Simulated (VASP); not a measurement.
# WS2 (P6_3/mmc) in VASP: further runs

The runs below take WS2 through single point, relaxation of cell and atoms, with PBE.

Everything below comes from runs of VASP 6.6.1. Logs are shortened: lines on timing, memory, paths and dates and some standing lists are left out, and cuts for length are marked.

## 1. The cell of the first run

The structure is hexagonal, space group P6_3/mmc (No. 194). Conventional cell: a = 3.188 Å, b = 3.188 Å, c = 14.871 Å, α = 90.00°, β = 90.00°, γ = 120.00°. Within 3.2 Å of W (site symmetry -6m2) lie 6 S at 2.42 Å and 6 W at 3.19 Å. Within 3.2 Å of S (site symmetry 3m) lie 3 W at 2.42 Å and 7 S at 3.14 to 3.19 Å.

## 2. Single point, PBE

Input file INCAR:

```
PREC     = Accurate       # precision mode
ENCUT    = 520            # plane-wave cutoff, eV
EDIFF    = 1E-6           # SCF threshold, eV
ISMEAR   = 0              # smearing method
SIGMA    = 0.01           # smearing width, eV
LREAL    = False          # projectors in reciprocal space
LASPH    = True           # aspherical terms in the spheres
NELM     = 80             # most SCF steps
ALGO     = Normal         # electronic algorithm
ISIF     = 2              # what is computed and relaxed
LWAVE    = False          # write WAVECAR
LCHARG   = False          # write CHGCAR
GGA      = PE             # functional
NBANDS   = 35             # bands
```

Input file KPOINTS:

```
regular mesh
0
Gamma
  12 12 2
```

Input file POSCAR:

```
WS2
1.0
    3.1877751902      0.0000000029      0.0000000000
   -1.5938875976      2.7606942948      0.0000000000
    0.0000000000      0.0000000000     14.8712872264
W S
2 4
Direct
    0.3333333333      0.6666666667      0.2500000000
    0.6666666667      0.3333333333      0.7500000000
    0.3333333333      0.6666666667      0.6443541682
    0.6666666667      0.3333333333      0.1443541682
    0.3333333333      0.6666666667      0.8556458318
    0.6666666667      0.3333333333      0.3556458318
```

Potentials or basis: VASP PAW PBE potentials, release 64 (W_sv, S).

Launch:

```sh
> cat potpaw_PBE.64/W_sv/POTCAR potpaw_PBE.64/S/POTCAR > POTCAR
> mpirun -np 1 vasp_std > vasp.out
```

OUTCAR:

```text
PREC = Accurate
   ENCUT = 520
   EDIFF = 1E-6
   ISMEAR = 0
   LREAL = False
   LASPH = True
   NELM = 80
   ISIF = 2
   GGA = PE

 ion  position               nearest neighbor table
   1  0.333  0.667  0.250-   4 2.42   6 2.42   4 2.42   6 2.42   4 2.42   6 2.42
   2  0.667  0.333  0.750-   3 2.42   5 2.42   3 2.42   5 2.42   3 2.42   5 2.42
   3  0.333  0.667  0.644-   2 2.42   2 2.42   2 2.42
   4  0.667  0.333  0.144-   1 2.42   1 2.42   1 2.42
   5  0.333  0.667  0.856-   2 2.42   2 2.42   2 2.42
   6  0.667  0.333  0.356-   1 2.42   1 2.42   1 2.42

  LATTYP: Found a hexagonal cell.
 ALAT       =     3.1877751902
 C/A-ratio  =     4.6650991174

  Lattice vectors:

 A1 = (   3.1877751902,   0.0000000029,   0.0000000000)
 A2 = (  -1.5938875976,   2.7606942948,   0.0000000000)
 A3 = (   0.0000000000,   0.0000000000,  14.8712872264)

Analysis of symmetry for initial positions (statically):
=====================================================================
 Subroutine PRICEL returns:
 Original cell was already a primitive cell.

 Routine SETGRP: Setting up the symmetry group for a
 hexagonal supercell.

 Subroutine GETGRP returns: Found 24 space group operations
 (whereof 12 operations were pure point group operations)
 out of a pool of 24 trial point group operations.

The static configuration has the point symmetry D_3d.
 The point group associated with its full space group is D_6h.

Analysis of symmetry for dynamics (positions and initial velocities):
=====================================================================
 Subroutine PRICEL returns:
 Original cell was already a primitive cell.

 Routine SETGRP: Setting up the symmetry group for a
 hexagonal supercell.

 Subroutine GETGRP returns: Found 24 space group operations
 (whereof 12 operations were pure point group operations)
 out of a pool of 24 trial point group operations.

The dynamic configuration has the point symmetry D_3d.
 The point group associated with its full space group is D_6h.

 Subroutine INISYM returns: Found 24 space group operations
 (whereof 12 operations are pure point group operations),
 and found     1 'primitive' translations

----------------------------------------------------------------------------------------

                                     Primitive cell

  volume of cell :     130.8744

  direct lattice vectors                    reciprocal lattice vectors
     3.187775190  0.000000003  0.000000000     0.313698407  0.181113860  0.000000000
    -1.593887598  2.760694295  0.000000000    -0.000000000  0.362227720  0.000000000
     0.000000000  0.000000000 14.871287226     0.000000000  0.000000000  0.067243675

  length of vectors
     3.187775190  3.187775190 14.871287226     0.362227720  0.362227720  0.067243675

  position of ions in fractional coordinates (direct lattice)
     0.333333333  0.666666667  0.250000000
     0.666666667  0.333333333  0.750000000
     0.333333333  0.666666667  0.644354168
     0.666666667  0.333333333  0.144354168
     0.333333333  0.666666667  0.855645832
     0.666666667  0.333333333  0.355645832

  ion indices of the primitive-cell ions
   primitive index   ion index
                 1           1
                 2           2
                 3           3
                 4           4
                 5           5
                 6           6

----------------------------------------------------------------------------------------

 KPOINTS: regular mesh

Automatic generation of k-mesh.
 Grid dimensions read from file:
 generate k-points for:   12   12    2

 Generating k-lattice:

  Cartesian coordinates                     Fractional coordinates (reciprocal lattice)
     0.026141534  0.015092822  0.000000000     0.083333333 -0.000000000  0.000000000
    -0.000000000  0.030185643  0.000000000     0.000000000  0.083333333  0.000000000
     0.000000000  0.000000000  0.033621837     0.000000000  0.000000000  0.500000000

  Length of vectors
     0.030185643  0.030185643  0.033621837

  Shift w.r.t. Gamma in fractional coordinates (k-lattice)
     0.000000000  0.000000000  0.000000000

 Subroutine IBZKPT returns following result:
 ===========================================

 Found     38 irreducible k-points:

 Following reciprocal coordinates:
            Coordinates               Weight
  0.000000  0.000000  0.000000      1.000000
  0.083333  0.000000  0.000000      6.000000
  0.166667  0.000000  0.000000      6.000000
  0.250000  0.000000  0.000000      6.000000
  0.333333  0.000000  0.000000      6.000000
  0.416667  0.000000  0.000000      6.000000
[... 16 lines left out ...]
  0.250000  0.000000  0.500000      6.000000
  0.333333  0.000000  0.500000      6.000000
 [... further k-points ...]
   k-points           NKPTS =     38   k-points in BZ     NKDIM =     38   number of bands    NBANDS=     35
   number of dos      NEDOS =    301   number of ions     NIONS =      6
   total plane-waves  NPLWV =  64512
   dimension x,y,z NGX =    24 NGY =   24 NGZ =  112
   dimension x,y,z NGXF=    48 NGYF=   48 NGZF=  224
   ions per type =               2   4
   NGX,Y,Z   is equivalent  to a cutoff of  12.52, 12.52, 12.52 a.u.
   NGXF,Y,Z  is equivalent  to a cutoff of  25.03, 25.03, 25.04 a.u.
 SYSTEM =  unknown system
   PREC   = accura    normal or accurate (medium, high low for compatibility)
   ISTART =      0    job   : 0-new  1-cont  2-samecut
   ICHARG =      2    charge: 1-file 2-atom 10-const
   ISPIN  =      1    spin polarized calculation?
   LNONCOLLINEAR =      F non collinear calculations
   LSORBIT =      F    spin-orbit coupling
   LASPH  =      T    aspherical Exc in radial PAW
   ENCUT  =  520.0 eV  38.22 Ry    6.18 a.u.   5.93  5.93 27.65*2*pi/ulx,y,z
   NELM   =     80;   NELMIN=  2; NELMDL= -5     # of ELM steps
   EDIFF  = 0.1E-05   stopping-criterion for ELM
   LREAL  =      F    real-space projection
   EDIFFG = 0.1E-04   stopping-criterion for IOM
   NSW    =      0    number of steps for IOM
   IBRION =     -1    ionic relax: 0-MD 1-quasi-New 2-CG
   NFREE  =      0    steps in history (QN), initial steepest desc. (CG)
   ISIF   =      2    stress and relaxation
   ISYM   =      2    0-nonsym 1-usesym 2-fastsym
   POTIM  = 0.5000    time-step for ionic-motion
   TEBEG  =    0.0;   TEEND  =   0.0 temperature during run
   PSTRESS=    0.0 pullay stress
   NELECT =      52.0000    total number of electrons
   NUPDOWN=      -1.0000    fix difference up-down
   EMIN   =  10.00;   EMAX   =-10.00  energy-range for DOS
   EFERMI =   0.00;   METHOD = LEGACY
   ISMEAR =     0;   SIGMA  =   0.01  broadening in eV -4-tet -1-fermi 0-gaus
   EFERMI_NEDOS =   21; number of points for ismear=-14 and -15
   IALGO  =     38    algorithm
   IMIX   =      4    mixing-type and parameters
     AMIX     =   0.40;   BMIX     =  1.00
     AMIX_MAG =   1.60;   BMIX_MAG =  1.00
  volume/ion in A,a.u.               =      21.81       147.20
  Fermi-wavevector in a.u.,A,eV,Ry     =   1.203532  2.274346 19.707903  1.448490
  Thomas-Fermi vector in A             =   2.339283
   LORBIT       =      0    0 simple, 1 ext, 2 COOP (PROOUT), +10 PAW based schemes
   GGA     = PE    functional components
   LHFCALC =     F    Hartree Fock is set to
   AEXX    =    0.0000 exact exchange contribution
   IVDW    =     0    specifies the selected vdW correction
   LEPSILON=     F    determine dielectric tensor
   LRPA    =     F    only Hartree local field effects (RPA)
 non-spin polarized calculation
 Gauss-broadening in eV      SIGMA  =   0.01
  energy-cutoff  :      520.00
  volume of cell :      130.87
 maximum number of plane-waves:      3558
 NGX is ok and might be reduce to    24
   NGX = 11   NGY = 11   NGZ = 55

 number of electron      52.0000001 magnetization

 Free energy of the ion-electron system (eV)
  ---------------------------------------------------
  ext. energy  EPLUGINS =         0.00000000
  ---------------------------------------------------
  free energy    TOTEN  =       -47.36393708 eV

  energy without entropy =      -47.36393708  energy(sigma->0) =      -47.36393708

 E-fermi :   4.7472     XC(G=0):  -9.4940

 val. band max:        4.6793725922   @ k =   0.0000   0.0000   0.0000
 cond. band min:       6.3211625382   @ k =   0.3333   0.3333   0.0000
 fundamental gap:      1.6417899460
 Fermi energy:         4.7472299439

 k-point     1 :       0.0000    0.0000    0.0000
  band No.  band energies     occupation
      1     -69.5334      2.00000
      2     -69.5334      2.00000
      3     -33.7614      2.00000
      4     -33.7614      2.00000
      5     -33.6175      2.00000
      6     -33.6175      2.00000
[... 27 lines left out ...]
     34       7.5329      0.00000
     35       9.5432      0.00000

 k-point     2 :       0.0833    0.0000    0.0000
  band No.  band energies     occupation
      1     -69.5323      2.00000
      2     -69.5323      2.00000
      3     -33.7574      2.00000
      4     -33.7574      2.00000
      5     -33.6397      2.00000
      6     -33.6397      2.00000
[... 27 lines left out ...]
     34       7.5924      0.00000
     35      10.0240      0.00000

 k-point     3 :       0.1667    0.0000    0.0000
  band No.  band energies     occupation
      1     -69.5293      2.00000
      2     -69.5293      2.00000
      3     -33.7465      2.00000
      4     -33.7465      2.00000
      5     -33.7001      2.00000
      6     -33.7001      2.00000
[... 27 lines left out ...]
     34       8.0820      0.00000
     35      10.8172      0.00000
[... 723 lines left out ...]
 k-point    23 :       0.2500    0.0000    0.5000
  band No.  band energies     occupation
      1     -69.5253      2.00000
      2     -69.5253      2.00000
      3     -33.7815      2.00000
      4     -33.7815      2.00000
      5     -33.7316      2.00000
      6     -33.7316      2.00000
[... 27 lines left out ...]
     34       8.5810      0.00000
     35      11.3898      0.00000

 k-point    24 :       0.3333    0.0000    0.5000
  band No.  band energies     occupation
      1     -69.5212      2.00000
      2     -69.5212      2.00000
      3     -33.8619      2.00000
      4     -33.8619      2.00000
      5     -33.7167      2.00000
      6     -33.7167      2.00000
[... 27 lines left out ...]
     34       8.9467      0.00000
     35      11.1539      0.00000

 [... further k-points ...]

------------------------ aborting loop because EDIFF is reached ----------------------------------------

  FORCE on cell =-STRESS in cart. coord.  units (eV):
  Direction    XX          YY          ZZ          XY          YZ          ZX
  --------------------------------------------------------------------------------------
  -------------------------------------------------------------------------------------
  Total       -0.0298913     -0.0298913     -0.0336089     -0.0000000     -0.0000000      0.0000000
  in kB       -0.3659324     -0.3659324     -0.4114434     -0.0000000     -0.0000000      0.0000000
  external PRESSURE =      -0.3811027 kB  Pullay stress =       0.0000000 kB

 VOLUME and BASIS-vectors are now :
 -----------------------------------------------------------------------------
  energy-cutoff  :      520.00
  volume of cell :      130.87
      direct lattice vectors                 reciprocal lattice vectors
     3.187775190  0.000000003  0.000000000     0.313698407  0.181113860  0.000000000
    -1.593887598  2.760694295  0.000000000    -0.000000000  0.362227720  0.000000000
     0.000000000  0.000000000 14.871287226     0.000000000  0.000000000  0.067243675

 POSITION                                       TOTAL-FORCE (eV/Angst)
 -----------------------------------------------------------------------------------
     -0.00000      1.84046      3.71782        -0.000000      0.000000      0.000000
      1.59389      0.92023     11.15347         0.000000     -0.000000      0.000000
     -0.00000      1.84046      9.58238        -0.000000      0.000000     -0.002595
      1.59389      0.92023      2.14673         0.000000      0.000000     -0.002595
     -0.00000      1.84046     12.72455        -0.000000     -0.000000      0.002595
      1.59389      0.92023      5.28891         0.000000     -0.000000      0.002595
 -----------------------------------------------------------------------------------
    total drift:                                0.000000     -0.000000      0.000000

  FREE ENERGIE OF THE ION-ELECTRON SYSTEM (eV)
  ---------------------------------------------------
  free  energy   TOTEN  =       -47.3639370823 eV

  energy  without entropy=      -47.3639370823  energy(sigma->0) =      -47.36393708
```

It took 73 s on 1 thread of Intel Xeon 6975P-C (Granite Rapids), shared host; peak memory 0.32 GiB.

Results:

```
Free energy            : -47.3639 eV
Pressure               : 0.0 GPa
Band gap on the k mesh : 1.64 eV (least direct gap 1.80 eV)
```

Forces on the atoms (eV/Å):
```
W    0.000  0.000  0.000
W    0.000  0.000  0.000
S    0.000  0.000 -0.003
S    0.000  0.000 -0.003
S    0.000  0.000  0.003
S    0.000  0.000  0.003
```

Caveat: spin-orbit coupling is left out, which moves the levels of the heavy elements; this functional lacks dispersion, which binds layers or chains, so the pressure and a relaxed spacing across them are unreliable. A k mesh can miss the band edges.

## 3. Relaxation of cell and atoms, PBE

Input file INCAR:

```
SYSTEM = WS2
PREC     = Accurate       ! precision mode
ENCUT    = 600            ! plane-wave cutoff, eV
EDIFF    = 1E-6           ! SCF threshold, eV
ISMEAR   = 0              ! smearing method
SIGMA    = 0.02           ! smearing width, eV
LREAL    = .False.        ! projectors in reciprocal space
LASPH    = .True.         ! aspherical terms in the spheres
NELM     = 100            ! most SCF steps
ALGO     = Normal         ! electronic algorithm
ISIF     = 3              ! what is computed and relaxed
LWAVE    = .False.        ! write WAVECAR
LCHARG   = .False.        ! write CHGCAR
GGA      = PE             ! functional
IBRION   = 2              ! ionic algorithm
NSW      = 100            ! ionic steps
EDIFFG   = -0.005         ! ionic threshold
```

Input file KPOINTS:

```
Automatic mesh
0
Gamma
  12 12 2
  0 0 0
```

POSCAR is that of step 2.

Potentials or basis: VASP PAW PBE potentials, release 64 (W_sv, S).

Launch:

```sh
> cat potpaw_PBE.64/W_sv/POTCAR potpaw_PBE.64/S/POTCAR > POTCAR
> mpirun -np 1 vasp_std > vasp.out
```

OUTCAR:

```text
SYSTEM = WS2
   PREC = Accurate
   ENCUT = 600
   EDIFF = 1E-6
   ISMEAR = 0
   LREAL = .False.
   LASPH = .True.
   NELM = 100
   ISIF = 3
   GGA = PE
   IBRION = 2
   NSW = 100
   EDIFFG = -0.005

 ion  position               nearest neighbor table
   1  0.333  0.667  0.250-   4 2.42   6 2.42   4 2.42   6 2.42   4 2.42   6 2.42
   2  0.667  0.333  0.750-   3 2.42   5 2.42   3 2.42   5 2.42   3 2.42   5 2.42
   3  0.333  0.667  0.644-   2 2.42   2 2.42   2 2.42
   4  0.667  0.333  0.144-   1 2.42   1 2.42   1 2.42
   5  0.333  0.667  0.856-   2 2.42   2 2.42   2 2.42
[... 1028 lines left out ...]
  -------------------------------------------------------------------------------------
  Total       -0.0013765     -0.0013765     -0.0115987     -0.0000000     -0.0000000     -0.0000000
  in kB       -0.0168516     -0.0168516     -0.1419921     -0.0000000     -0.0000000     -0.0000000
  external PRESSURE =      -0.0585651 kB  Pullay stress =       0.0000000 kB

 VOLUME and BASIS-vectors are now :
 -----------------------------------------------------------------------------
  energy-cutoff  :      600.00
  volume of cell :      130.87
      direct lattice vectors                 reciprocal lattice vectors
     3.187775190  0.000000003  0.000000000     0.313698407  0.181113860  0.000000000
    -1.593887598  2.760694295  0.000000000    -0.000000000  0.362227720  0.000000000
     0.000000000  0.000000000 14.871287226     0.000000000  0.000000000  0.067243675

 POSITION                                       TOTAL-FORCE (eV/Angst)
 -----------------------------------------------------------------------------------
     -0.00000      1.84046      3.71782         0.000000     -0.000000      0.000000
      1.59389      0.92023     11.15347        -0.000000      0.000000      0.000000
     -0.00000      1.84046      9.58238        -0.000000     -0.000000     -0.001897
      1.59389      0.92023      2.14673         0.000000     -0.000000     -0.001897
     -0.00000      1.84046     12.72455        -0.000000     -0.000000      0.001897
      1.59389      0.92023      5.28891        -0.000000      0.000000      0.001897
 -----------------------------------------------------------------------------------
    total drift:                                0.000000     -0.000000      0.000000

  FREE ENERGIE OF THE ION-ELECTRON SYSTEM (eV)
  ---------------------------------------------------
  free  energy   TOTEN  =       -47.3656311686 eV

  energy  without entropy=      -47.3656311686  energy(sigma->0) =      -47.36563117

 reached required accuracy - stopping structural energy minimisation
```

OSZICAR:

```text
N       E                     dE             d eps       ncg     rms          rms(c)
DAV:   1     0.552141310130E+03    0.55214E+03   -0.30914E+04  2652   0.181E+03
DAV:   2    -0.132350900495E+02   -0.56538E+03   -0.55251E+03  2864   0.452E+02
DAV:   3    -0.491495654697E+02   -0.35914E+02   -0.35452E+02  2973   0.104E+02
DAV:   4    -0.501596055355E+02   -0.10100E+01   -0.10080E+01  2933   0.183E+01
DAV:   5    -0.501913310678E+02   -0.31726E-01   -0.31707E-01  3023   0.321E+00    0.367E+01
DAV:   6    -0.477238999015E+02    0.24674E+01   -0.15239E+01  2754   0.222E+01    0.163E+01
DAV:   7    -0.474727000274E+02    0.25120E+00   -0.36237E+00  2816   0.895E+00    0.622E+00
DAV:   8    -0.473663953613E+02    0.10630E+00   -0.52610E-01  3205   0.433E+00    0.171E+00
DAV:   9    -0.473672302056E+02   -0.83484E-03   -0.53922E-02  3219   0.119E+00    0.878E-01
DAV:  10    -0.473659135594E+02    0.13166E-02   -0.26071E-02  3085   0.995E-01    0.274E-01
DAV:  11    -0.473655966039E+02    0.31696E-03   -0.44163E-03  2914   0.407E-01    0.150E-01
DAV:  12    -0.473655888428E+02    0.77611E-05   -0.21843E-04  2955   0.921E-02    0.610E-02
DAV:  13    -0.473656253291E+02   -0.36486E-04   -0.12220E-04  3104   0.599E-02    0.285E-02
DAV:  14    -0.473656302376E+02   -0.49085E-05   -0.10608E-05  2710   0.184E-02    0.946E-03
DAV:  15    -0.473656311686E+02   -0.93099E-06   -0.10819E-06  2135   0.666E-03
   1 F= -.47365631E+02 E0= -.47365631E+02  d E =-.473656E+02
```

Wall time 1.8 min (1 thread of Intel Xeon 6975P-C (Granite Rapids), shared host); peak memory 0.38 GiB.

What came out:

```
Free energy             : -47.3656 eV
Pressure after relaxing : 0.0 GPa
Band gap on the k mesh  : 1.64 eV (least direct gap 1.80 eV)
```

Final structure:
```
CELL_PARAMETERS angstrom
3.18778 0.00000 0.00000
-1.59389 2.76069 0.00000
0.00000 0.00000 14.87129
ATOMIC_POSITIONS crystal
W 0.33333 0.66667 0.25000
W 0.66667 0.33333 0.75000
S 0.33333 0.66667 0.64435
S 0.66667 0.33333 0.14435
S 0.33333 0.66667 0.85565
S 0.66667 0.33333 0.35565
```

Caveat: spin-orbit coupling is left out, which moves the levels of the heavy elements; this functional lacks dispersion, which binds layers or chains, so the pressure and a relaxed spacing across them are unreliable. A k mesh can miss the band edges.
